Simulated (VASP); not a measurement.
# SnO (Romarchite) (P4/nmm) in VASP: further runs, part 2 of 2

VASP 6.6.1. Earlier steps stand in the parts before.

## 3. Single point, PBE+D3(BJ)

This run uses another cell than the first one, of 17.51 Å³/atom, 1.003 times its volume.

INCAR

```
SYSTEM = SnO
PREC = Accurate
ENCUT = 520
EDIFF = 1E-6
ISMEAR = 0
SIGMA = 0.01
LREAL = .False.
LASPH = .True.
NELM = 80
ALGO = Normal
ISIF = 2
LWAVE = .False.
LCHARG = .False.
GGA = PE
IVDW = 12
NBANDS = 28
```

KPOINTS

```
regular mesh
0
Gamma
  10 10 8
  0 0 0
```

POSCAR

```
SnO
1.0
    3.8365550882      0.0000000000      0.0000000000
    0.0000000000      3.8365550882      0.0000000000
    0.0000000000      0.0000000000      4.7594503725
Sn O
2 2
Direct
    0.5000000000      0.0000000000      0.2434679921
    0.0000000000      0.5000000000      0.7565320079
    0.0000000000      0.0000000000      0.0000000000
    0.5000000000      0.5000000000      0.0000000000
```

Potentials or basis: VASP PAW PBE potentials, release 64 (Sn_d, O).

Run with:

```bash
$ cat potpaw_PBE.64/Sn_d/POTCAR potpaw_PBE.64/O/POTCAR > POTCAR
$ mpirun -np 1 vasp_std > vasp.out
```

OUTCAR:

```text
SYSTEM = SnO
   PREC = Accurate
   ENCUT = 520
   EDIFF = 1E-6
   ISMEAR = 0
   LREAL = .False.
   LASPH = .True.
   NELM = 80
   ISIF = 2
   GGA = PE
   IVDW = 12
 IVDW          = 12

 ion  position               nearest neighbor table
   1  0.500  0.000  0.243-   3 2.24   4 2.24   4 2.24   3 2.24   2 3.57   2 3.57   2 3.57   2 3.57
                             2 3.65   2 3.65   2 3.65   2 3.65
   2  0.000  0.500  0.757-   3 2.24   4 2.24   3 2.24   4 2.24   1 3.57   1 3.57   1 3.57   1 3.57
                             1 3.65   1 3.65   1 3.65   1 3.65
   3  0.000  0.000  0.000-   1 2.24   2 2.24   2 2.24   1 2.24
   4  0.500  0.500  0.000-   1 2.24   2 2.24   1 2.24   2 2.24

  LATTYP: Found a simple tetragonal cell.
 ALAT       =     3.8365550882
 C/A-ratio  =     1.2405531168

  Lattice vectors:

 A1 = (   3.8365550882,   0.0000000000,   0.0000000000)
 A2 = (   0.0000000000,   3.8365550882,   0.0000000000)
 A3 = (   0.0000000000,   0.0000000000,   4.7594503725)

Analysis of symmetry for initial positions (statically):
=====================================================================
 Subroutine PRICEL returns:
 Original cell was already a primitive cell.

 Routine SETGRP: Setting up the symmetry group for a
 simple tetragonal supercell.

 Subroutine GETGRP returns: Found 16 space group operations
 (whereof  8 operations were pure point group operations)
 out of a pool of 16 trial point group operations.

The static configuration has the point symmetry D_2d.
 The point group associated with its full space group is D_4h.

Analysis of symmetry for dynamics (positions and initial velocities):
=====================================================================
 Subroutine PRICEL returns:
 Original cell was already a primitive cell.

 Routine SETGRP: Setting up the symmetry group for a
 simple tetragonal supercell.

 Subroutine GETGRP returns: Found 16 space group operations
 (whereof  8 operations were pure point group operations)
 out of a pool of 16 trial point group operations.

The dynamic configuration has the point symmetry D_2d.
 The point group associated with its full space group is D_4h.

 Subroutine INISYM returns: Found 16 space group operations
 (whereof  8 operations are pure point group operations),
 and found     1 'primitive' translations

----------------------------------------------------------------------------------------

                                     Primitive cell

  volume of cell :      70.0551

  direct lattice vectors                    reciprocal lattice vectors
     3.836555088  0.000000000  0.000000000     0.260650499  0.000000000  0.000000000
     0.000000000  3.836555088  0.000000000     0.000000000  0.260650499  0.000000000
     0.000000000  0.000000000  4.759450372     0.000000000  0.000000000  0.210108294

  length of vectors
     3.836555088  3.836555088  4.759450372     0.260650499  0.260650499  0.210108294

  position of ions in fractional coordinates (direct lattice)
     0.500000000  0.000000000  0.243467992
     0.000000000  0.500000000  0.756532008
     0.000000000  0.000000000  0.000000000
     0.500000000  0.500000000  0.000000000

  ion indices of the primitive-cell ions
   primitive index   ion index
                 1           1
                 2           2
                 3           3
                 4           4

----------------------------------------------------------------------------------------

 KPOINTS: regular mesh

Automatic generation of k-mesh.
 Grid dimensions read from file:
 generate k-points for:   10   10    8

 Generating k-lattice:

  Cartesian coordinates                     Fractional coordinates (reciprocal lattice)
     0.026065050  0.000000000  0.000000000     0.100000000  0.000000000  0.000000000
     0.000000000  0.026065050  0.000000000     0.000000000  0.100000000  0.000000000
     0.000000000  0.000000000  0.026263537     0.000000000  0.000000000  0.125000000

  Length of vectors
     0.026065050  0.026065050  0.026263537

  Shift w.r.t. Gamma in fractional coordinates (k-lattice)
     0.000000000  0.000000000  0.000000000

 Subroutine IBZKPT returns following result:
 ===========================================

 Found    105 irreducible k-points:

 Following reciprocal coordinates:
            Coordinates               Weight
  0.000000  0.000000  0.000000      1.000000
  0.100000  0.000000  0.000000      4.000000
  0.200000  0.000000  0.000000      4.000000
  0.300000  0.000000  0.000000      4.000000
  0.400000  0.000000  0.000000      4.000000
  0.500000  0.000000  0.000000      2.000000
[... 16 lines left out ...]
  0.100000  0.000000  0.125000      8.000000
  0.200000  0.000000  0.125000      8.000000
 [... further k-points ...]
   k-points           NKPTS =    105   k-points in BZ     NKDIM =    105   number of bands    NBANDS=     28
   number of dos      NEDOS =    301   number of ions     NIONS =      4
   total plane-waves  NPLWV =  32400
   dimension x,y,z NGX =    30 NGY =   30 NGZ =   36
   dimension x,y,z NGXF=    60 NGYF=   60 NGZF=   72
   ions per type =               2   2
   NGX,Y,Z   is equivalent  to a cutoff of  13.00, 13.00, 12.57 a.u.
   NGXF,Y,Z  is equivalent  to a cutoff of  26.00, 26.00, 25.15 a.u.
 SYSTEM =  SnO
   PREC   = accura    normal or accurate (medium, high low for compatibility)
   ISTART =      0    job   : 0-new  1-cont  2-samecut
   ICHARG =      2    charge: 1-file 2-atom 10-const
   ISPIN  =      1    spin polarized calculation?
   LNONCOLLINEAR =      F non collinear calculations
   LSORBIT =      F    spin-orbit coupling
   LASPH  =      T    aspherical Exc in radial PAW
   ENCUT  =  520.0 eV  38.22 Ry    6.18 a.u.   7.13  7.13  8.85*2*pi/ulx,y,z
   NELM   =     80;   NELMIN=  2; NELMDL= -5     # of ELM steps
   EDIFF  = 0.1E-05   stopping-criterion for ELM
   LREAL  =      F    real-space projection
[... 7 lines left out ...]
   TEBEG  =    0.0;   TEEND  =   0.0 temperature during run
   PSTRESS=    0.0 pullay stress
   NELECT =      40.0000    total number of electrons
   NUPDOWN=      -1.0000    fix difference up-down
   EMIN   =  10.00;   EMAX   =-10.00  energy-range for DOS
   EFERMI =   0.00;   METHOD = LEGACY
   ISMEAR =     0;   SIGMA  =   0.01  broadening in eV -4-tet -1-fermi 0-gaus
   EFERMI_NEDOS =   21; number of points for ismear=-14 and -15
   IALGO  =     38    algorithm
   IMIX   =      4    mixing-type and parameters
     AMIX     =   0.40;   BMIX     =  1.00
     AMIX_MAG =   1.60;   BMIX_MAG =  1.00
  volume/ion in A,a.u.               =      17.51       118.19
  Fermi-wavevector in a.u.,A,eV,Ry     =   1.358152  2.566534 25.096979  1.844576
  Thomas-Fermi vector in A             =   2.485009
   LORBIT       =      0    0 simple, 1 ext, 2 COOP (PROOUT), +10 PAW based schemes
   GGA     = PE    functional components
   LHFCALC =     F    Hartree Fock is set to
   AEXX    =    0.0000 exact exchange contribution
   IVDW    =    12    specifies the selected vdW correction
   LEPSILON=     F    determine dielectric tensor
   LRPA    =     F    only Hartree local field effects (RPA)
 non-spin polarized calculation
 Gauss-broadening in eV      SIGMA  =   0.01
  energy-cutoff  :      520.00
  volume of cell :       70.06
 maximum number of plane-waves:      1912
 NGX is ok and might be reduce to    30
   NGX = 15   NGY = 15   NGZ = 17

 number of electron      40.0000015 magnetization

 Free energy of the ion-electron system (eV)
  ---------------------------------------------------
  ext. energy  EPLUGINS =         0.00000000
  ---------------------------------------------------
  free energy    TOTEN  =       -22.68889946 eV

  energy without entropy =      -22.68885567  energy(sigma->0) =      -22.68887756

 E-fermi :   7.0996     XC(G=0): -10.2782

 val. band max:        7.0964637980   @ k =   0.5000   0.5000   0.0000
 cond. band min:       7.3462408534   @ k =   0.5000   0.5000   0.1250
 fundamental gap:      0.2497770555
 Fermi energy:         7.0995698740

 k-point     1 :       0.0000    0.0000    0.0000
  band No.  band energies     occupation
      1     -14.8306      2.00000
      2     -14.4382      2.00000
      3     -14.4382      2.00000
      4     -14.4290      2.00000
      5     -14.3989      2.00000
      6     -14.3903      2.00000
[... 20 lines left out ...]
     27      13.7721      0.00000
[... 691 lines left out ...]
      6     -14.3951      2.00000
[... 20 lines left out ...]
     27      14.2623      0.00000
     28      16.5042      0.00000

 [... further k-points ...]

------------------------ aborting loop because EDIFF is reached ----------------------------------------

 Edisp (eV)   -0.93954

 E8    (eV) :    -0.4077

  FORCE on cell =-STRESS in cart. coord.  units (eV):
  Direction    XX          YY          ZZ          XY          YZ          ZX
  --------------------------------------------------------------------------------------
  -------------------------------------------------------------------------------------
  Total       0.09464     0.09464     0.09046     0.00000     0.00000     0.00000
  in kB       2.16455     2.16455     2.06887     0.00000     0.00000     0.00000
  external pressure =        2.13 kB  Pullay stress =        0.00 kB

 VOLUME and BASIS-vectors are now :
 -----------------------------------------------------------------------------
  energy-cutoff  :      520.00
  volume of cell :       70.06
      direct lattice vectors                 reciprocal lattice vectors
     3.836555088  0.000000000  0.000000000     0.260650499  0.000000000  0.000000000
     0.000000000  3.836555088  0.000000000     0.000000000  0.260650499  0.000000000
     0.000000000  0.000000000  4.759450372     0.000000000  0.000000000  0.210108294

 POSITION                                       TOTAL-FORCE (eV/Angst)
 -----------------------------------------------------------------------------------
      1.91828      0.00000      1.15877        -0.000000      0.000000      0.076321
      0.00000      1.91828      3.60068         0.000000      0.000000     -0.076321
      0.00000      0.00000      0.00000         0.000000     -0.000000     -0.000000
      1.91828      1.91828      0.00000         0.000000      0.000000     -0.000000
 -----------------------------------------------------------------------------------
    total drift:                                0.000000      0.000000     -0.000000

  FREE ENERGIE OF THE ION-ELECTRON SYSTEM (eV)
  ---------------------------------------------------
  free  energy   TOTEN  =       -23.6284424252 eV

  energy  without entropy=      -23.6283986371  energy(sigma->0) =      -23.62842053
```

Wall time 2 min (1 thread of Intel Xeon Platinum 8488C (Sapphire Rapids), shared host); peak memory 0.29 GiB.

Results:

| Property | Result |
| --- | --- |
| Free energy | -23.6284 eV |
| Pressure | 0.2 GPa |
| Largest force | 0.076 eV/Å |
| Band gap on the k mesh | zero (filled and empty bands touch) |
| Dispersion energy per atom | -0.235 eV |

Forces in eV/Å, atoms in the order of the input:
```
Sn   0.000  0.000  0.076
Sn   0.000  0.000 -0.076
O    0.000  0.000  0.000
O    0.000  0.000  0.000
```

Caveat: spin-orbit coupling is left out, which moves the levels of the heavy elements; pairwise dispersion overbinds metals, which lowers pressure and volume.

## 4. Single point, PBE+D3(BJ)

This run uses another cell than the first one, of 17.51 Å³/atom, 1.003 times its volume.

INCAR is that of step 3.

KPOINTS is that of step 3.

POSCAR

```
SnO
1.0
    3.8365550857      0.0000000000      0.0000000000
    0.0000000000      3.8365550857      0.0000000000
    0.0000000000      0.0000000000      4.7594503434
Sn O
2 2
Direct
    0.5000000000      0.0000000000      0.2434679936
    0.0000000000      0.5000000000      0.7565320064
    0.0000000000      0.0000000000      0.0000000000
    0.5000000000      0.5000000000      0.0000000000
```

Run with:

```bash
$ cat potpaw_PBE.64/Sn_d/POTCAR potpaw_PBE.64/O/POTCAR > POTCAR
$ mpirun -np 1 vasp_std > vasp.out
```

Run time: 2.1 min. Hardware: 1 thread of Intel Xeon Platinum 8488C (Sapphire Rapids), shared host; peak memory 0.29 GiB.

Results (log left out):

| Property | Result |
| --- | --- |
| Free energy | -23.6284 eV |
| Pressure | 0.2 GPa |
| Largest force | 0.076 eV/Å |
| Band gap on the k mesh | zero (filled and empty bands touch) |
| Dispersion energy per atom | -0.235 eV |

Forces on the atoms (eV/Å):
```
Sn   0.000  0.000  0.076
Sn   0.000  0.000 -0.076
O    0.000  0.000  0.000
O    0.000  0.000  0.000
```

Levels at points of the mesh, in eV from the Fermi level:
```
           k point  band 16  band 17  band 18  band 19  band 20  band 21  band 22  band 23  band 24  band 25
(0.00, 0.00, 0.00)    -6.10    -3.34    -3.05    -3.05    -0.01     2.16     4.53     4.53     4.68     5.86
(0.50, 0.00, 0.00)    -4.82    -4.69    -4.69    -2.67    -2.67     3.29     3.29     5.80     5.80     6.13
(0.50, 0.50, 0.00)    -4.93    -2.40    -2.40    -1.86    -1.86     0.00     0.00     4.55     4.55     7.45
(0.00, 0.00, 0.50)    -3.43    -3.07    -3.07    -3.01    -2.08     1.72     2.82     2.82     3.56     8.12
(0.50, 0.00, 0.50)    -5.34    -4.65    -4.65    -1.67    -1.67     2.70     2.70     5.28     5.28     6.74
(0.50, 0.50, 0.50)    -5.46    -2.74    -2.74    -2.40    -2.40     2.34     2.34     4.22     4.22     5.61
```

Caveat: spin-orbit coupling is left out, which moves the levels of the heavy elements; pairwise dispersion overbinds metals, which lowers pressure and volume.
